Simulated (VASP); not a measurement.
# YN (Fm-3m) in VASP: elastic constants with PBEsol

Aim: the elastic constants of YN with PBEsol.

Program: VASP 6.6.1. These are calculated values, not measurements. Logs are shortened: lines on timing, memory, paths and dates and some standing lists are left out, and cuts for length are marked.

## Step 1: The cell of the first run

It takes space group Fm-3m (No. 225, cubic). The conventional cell has a = 4.838 Å, b = 4.838 Å, c = 4.838 Å, α = 90.00°, β = 90.00°, γ = 90.00°. Y (site symmetry m-3m) has 6 N at 2.42 Å within 3.2 Å. Within 3.2 Å of N (site symmetry m-3m) lie 6 Y at 2.42 Å.

## Step 2: Elastic constants, PBEsol

Input file INCAR:

```
PREC = Accurate ; ENCUT = 600
EDIFF = 1E-8 ; ISMEAR = -1
SIGMA = 0.1 ; LREAL = False
LASPH = True ; NELM = 120
ALGO = Normal ; ISIF = 3
LWAVE = False ; LCHARG = True
GGA = PS ; IBRION = 6
NFREE = 2 ; POTIM = 0.015
NSW = 1 ; GGA_COMPAT = False
```

Input file KPOINTS:

```
Automatic mesh
0
Gamma
  16 16 16
```

Input file POSCAR:

```
YN
1.0
    0.0000000000      2.4187630160      2.4187630160
    2.4187630160      0.0000000000      2.4187630160
    2.4187630160      2.4187630160      0.0000000000
Y N
1 1
Direct
    0.0000000000      0.0000000000      0.0000000000
    0.5000000000      0.5000000000      0.5000000000
```

Potentials or basis: VASP PAW PBE potentials, release 64 (Y_sv, N).

Started as:

```console
$ cat potpaw_PBE.64/Y_sv/POTCAR potpaw_PBE.64/N/POTCAR > POTCAR
$ mpirun -np 1 vasp_std > vasp.out
```

OUTCAR:

```text
PREC = Accurate
   ENCUT = 600
   EDIFF = 1E-8
   ISMEAR = -1
   LREAL = False
   LASPH = True
   NELM = 120
   ISIF = 3
   GGA = PS
   IBRION = 6
   NFREE = 2
   POTIM = 0.015
   NSW = 1

 ion  position               nearest neighbor table
   1  0.000  0.000  0.000-   2 2.42   2 2.42   2 2.42   2 2.42   2 2.42   2 2.42
   2  0.500  0.500  0.500-   1 2.42   1 2.42   1 2.42   1 2.42   1 2.42   1 2.42

  LATTYP: Found a face centered cubic cell.
 ALAT       =     4.8375260320

  Lattice vectors:

 A1 = (   0.0000000000,   2.4187630160,   2.4187630160)
 A2 = (   2.4187630160,   0.0000000000,   2.4187630160)
 A3 = (   2.4187630160,   2.4187630160,   0.0000000000)

Analysis of symmetry for initial positions (statically):
=====================================================================
 Subroutine PRICEL returns:
 Original cell was already a primitive cell.

 Routine SETGRP: Setting up the symmetry group for a
 face centered cubic supercell.

 Subroutine GETGRP returns: Found 48 space group operations
 (whereof 48 operations were pure point group operations)
 out of a pool of 48 trial point group operations.

The static configuration has the point symmetry O_h .

Analysis of symmetry for dynamics (positions and initial velocities):
=====================================================================
 Subroutine PRICEL returns:
 Original cell was already a primitive cell.

 Routine SETGRP: Setting up the symmetry group for a
 face centered cubic supercell.

 Subroutine GETGRP returns: Found 48 space group operations
 (whereof 48 operations were pure point group operations)
 out of a pool of 48 trial point group operations.

The dynamic configuration has the point symmetry O_h .

 Subroutine INISYM returns: Found 48 space group operations
 (whereof 48 operations are pure point group operations),
 and found     1 'primitive' translations

----------------------------------------------------------------------------------------

                                     Primitive cell

  volume of cell :      28.3015

  direct lattice vectors                    reciprocal lattice vectors
     0.000000000  2.418763016  2.418763016    -0.206717234  0.206717234  0.206717234
     2.418763016  0.000000000  2.418763016     0.206717234 -0.206717234  0.206717234
     2.418763016  2.418763016  0.000000000     0.206717234  0.206717234 -0.206717234

  length of vectors
     3.420647461  3.420647461  3.420647461     0.358044752  0.358044752  0.358044752

  position of ions in fractional coordinates (direct lattice)
     0.000000000  0.000000000  0.000000000
     0.500000000  0.500000000  0.500000000

  ion indices of the primitive-cell ions
   primitive index   ion index
                 1           1
                 2           2

----------------------------------------------------------------------------------------

 KPOINTS: Automatic mesh

Automatic generation of k-mesh.
 Grid dimensions read from file:
 generate k-points for:   16   16   16

 Generating k-lattice:

  Cartesian coordinates                     Fractional coordinates (reciprocal lattice)
    -0.012919827  0.012919827  0.012919827     0.062500000  0.000000000  0.000000000
     0.012919827 -0.012919827  0.012919827     0.000000000  0.062500000  0.000000000
     0.012919827  0.012919827 -0.012919827     0.000000000  0.000000000  0.062500000

[... 110 lines left out ...]
  --------------------------------------------------------------------------------------
  -------------------------------------------------------------------------------------
  Total        0.3092679      0.3092679      0.3092679     -0.0000000      0.0000000      0.0000000
  in kB       17.5079580     17.5079580     17.5079580     -0.0000000      0.0000000      0.0000000
  external PRESSURE =      17.5079580 kB  Pullay stress =       0.0000000 kB
[... 89 lines left out ...]
  FREE ENERGIE OF THE ION-ELECTRON SYSTEM (eV)
  ---------------------------------------------------
  free  energy   TOTEN  =       -19.1197802352 eV

  energy  without entropy=      -19.1176878141  energy(sigma->0) =      -19.11873402

[... ionic steps 4 to 14 ...]

--------------------------------------- Ionic step       15  -------------------------------------------

 number of electron      16.0000001 magnetization

------------------------ aborting loop because EDIFF is reached ----------------------------------------
[... 67 lines left out ...]
--------------------------------------- Ionic step       17  -------------------------------------------

 number of electron      16.0000000 magnetization

 Free energy of the ion-electron system (eV)
  ---------------------------------------------------
  ext. energy  EPLUGINS =         0.00000000
  ---------------------------------------------------
  free energy    TOTEN  =       -19.13191327 eV

  energy without entropy =      -19.12998884  energy(sigma->0) =      -19.13095106

 E-fermi :   4.3000     XC(G=0): -11.6014

 val. band max:        4.2661096995   @ k =   0.5000   0.5000   0.0000
 cond. band min:       4.3263247274   @ k =   0.0000   0.4375   0.4375
 fundamental gap:      0.0602150279
 Fermi energy:         4.3000341309

 k-point     1 :       0.0000    0.0000    0.0000
  band No.  band energies     occupation
      1     -36.3575      2.00000
      2     -15.9972      2.00000
      3     -15.9970      2.00000
      4     -15.9970      2.00000
      5      -8.7547      2.00000
      6       4.1908      1.49779
      7       4.1908      1.49779
      8       4.1911      1.49646
      9       7.3388      0.00000
     10       7.3412      0.00000
     11       7.3412      0.00000
     12       8.5630      0.00000
[... 331 lines left out ...]
 k-point    24 :      -0.0625    0.0625    0.0000
  band No.  band energies     occupation
      1     -36.3437      2.00000
      2     -16.1370      2.00000
      3     -16.0262      2.00000
      4     -15.9977      2.00000
      5      -8.5527      2.00000
      6       3.4658      1.99952
      7       3.7387      1.99273
      8       3.9973      1.90759
      9       7.3473      0.00000
     10       7.4896      0.00000
     11       7.8160      0.00000
     12       9.0269      0.00000

 [... further k-points ...]

------------------------ aborting loop because EDIFF is reached ----------------------------------------

  FORCE on cell =-STRESS in cart. coord.  units (eV):
  Direction    XX          YY          ZZ          XY          YZ          ZX
  --------------------------------------------------------------------------------------
  -------------------------------------------------------------------------------------
  Total        0.3172212      0.3073532      0.3073532      0.0000000      0.0000000      0.0000000
  in kB       17.9581989     17.3995659     17.3995659      0.0000000      0.0000000      0.0000000
  external PRESSURE =      17.5857769 kB  Pullay stress =       0.0000000 kB
[... 17 lines left out ...]
  FREE ENERGIE OF THE ION-ELECTRON SYSTEM (eV)
  ---------------------------------------------------
  free  energy   TOTEN  =       -19.1319132735 eV

  energy  without entropy=      -19.1299888426  energy(sigma->0) =      -19.13095106

 INTERNAL STRAIN TENSORS FROM STRAINED CELLS
 ============================================

 INTERNAL STRAIN TENSOR FOR ION    1 for displacements in x,y,z  (eV/Angst):
          X           Y           Z          XY          YZ          ZX
  --------------------------------------------------------------------------------
  x     0.00000     0.00000     0.00000     0.00000    -0.00000     0.00000
  y     0.00000    -0.00000    -0.00000     0.00000    -0.00000    -0.00000
  z     0.00000     0.00000     0.00000    -0.00000     0.00000     0.00000

 INTERNAL STRAIN TENSORS FROM DISPLACED ATOMS
 ============================================

 INTERNAL STRAIN TENSOR FOR ION    1 for displacements in x,y,z  (eV/Angst):
          X           Y           Z          XY          YZ          ZX
  --------------------------------------------------------------------------------
  x     0.00000     0.00000     0.00000     0.00000     0.00000     0.00000
  y     0.00000     0.00000     0.00000     0.00000     0.00000     0.00000
  z     0.00000     0.00000     0.00000     0.00000     0.00000     0.00000

 INTERNAL STRAIN TENSOR FOR ION    2 for displacements in x,y,z  (eV/Angst):
          X           Y           Z          XY          YZ          ZX
  --------------------------------------------------------------------------------
  x     0.00000     0.00000     0.00000     0.00000     0.00000     0.00000
  y     0.00000     0.00000     0.00000     0.00000     0.00000     0.00000
  z     0.00000     0.00000     0.00000     0.00000     0.00000     0.00000

 Eigenvectors and eigenvalues of the dynamical matrix
 ----------------------------------------------------

   1 f  =    6.044164 THz    37.976600 2PiTHz  201.611595 cm-1    24.996641 meV
             X         Y         Z           dx          dy          dz
      0.000000  0.000000  0.000000     0.000000    0.368379    0.000000
      2.418763  2.418763  2.418763     0.000000   -0.929676    0.000000
[... 21 lines left out ...]
   6 f/i=    0.003101 THz     0.019484 2PiTHz    0.103437 cm-1     0.012825 meV
             X         Y         Z           dx          dy          dz
      0.000000  0.000000  0.000000     0.000000   -0.929676    0.000000
      2.418763  2.418763  2.418763     0.000000   -0.368379    0.000000

--------------------------------------------------------------------------------------------------------

 ELASTIC MODULI CONTR FROM IONIC RELAXATION (kBar)
 Direction    XX          YY          ZZ          XY          YZ          ZX
 --------------------------------------------------------------------------------
 XX           0.0000      0.0000      0.0000      0.0000      0.0000      0.0000
 YY           0.0000      0.0000      0.0000      0.0000      0.0000      0.0000
 ZZ           0.0000      0.0000      0.0000      0.0000      0.0000      0.0000
 XY           0.0000      0.0000      0.0000      0.0000      0.0000      0.0000
 YZ           0.0000      0.0000      0.0000      0.0000      0.0000      0.0000
 ZX           0.0000      0.0000      0.0000      0.0000      0.0000      0.0000
 --------------------------------------------------------------------------------

 TOTAL ELASTIC MODULI (kBar)
 Direction    XX          YY          ZZ          XY          YZ          ZX
 --------------------------------------------------------------------------------
 XX        3640.3217    831.4965    831.4965     -0.0000      0.0000     -0.0000
 YY         831.4965   3640.3217    831.4965     -0.0000     -0.0000     -0.0000
 ZZ         831.4965    831.4965   3640.3217      0.0000     -0.0000      0.0000
 XY          -0.0000     -0.0000      0.0000   1261.5640      0.0000     -0.0000
 YZ           0.0000     -0.0000     -0.0000      0.0000   1261.5640      0.0000
 ZX          -0.0000     -0.0000      0.0000     -0.0000      0.0000   1261.5640
 --------------------------------------------------------------------------------
```

It took 22 min on 1 thread of Intel Xeon 6975P-C (Granite Rapids), shared host; peak memory 0.94 GiB.

What came out:

| Quantity | Value |
| --- | --- |
| Elastic constants C11, C12, C44 | 366, 85, 126 GPa |
| Voigt bulk modulus | 179 GPa |
| Highest phonon frequency at Γ | 202 cm⁻¹ |

Phonon frequencies in cm⁻¹ (negative: imaginary):
| q point | frequencies |
| --- | --- |
| (0.000, 0.000, 0.000) | 0 0 0 202 202 202 |

Elastic tensor in Voigt notation (GPa, in the Cartesian axes of the cell as first typed):
```
366  85  85   0   0   0
 85 366  85   0   0   0
 85  85 366   0   0   0
  0   0   0 126   0   0
  0   0   0   0 126   0
  0   0   0   0   0 126
```

Clamped-ion elastic tensor (GPa):
```
366  85  85   0   0   0
 85 366  85   0   0   0
 85  85 366   0   0   0
  0   0   0 126   0   0
  0   0   0   0 126   0
  0   0   0   0   0 126
```

Note on the elastic constants: the cell is under a pressure of 1.8 GPa, the mean of the first three numbers on the first "in kB" line of OUTCAR. By the convention of its IBRION = 6 tables, VASP leaves the pressure out of the nine constants of the upper-left block (C11, C12, …, C33). The slopes of stress against strain, which give the moduli and decide stability, include it. So 1.8 GPa was added to those nine, and the others, such as C44, are unchanged. That makes C11 366 GPa in place of 364, and the Voigt bulk modulus 179 GPa in place of 177. The table in the OUTCAR excerpt is as VASP printed it.

Caveat: the cell is under stress, which shifts elastic constants; the PAW data sets were made with another functional, which shifts forces and pressure a little.
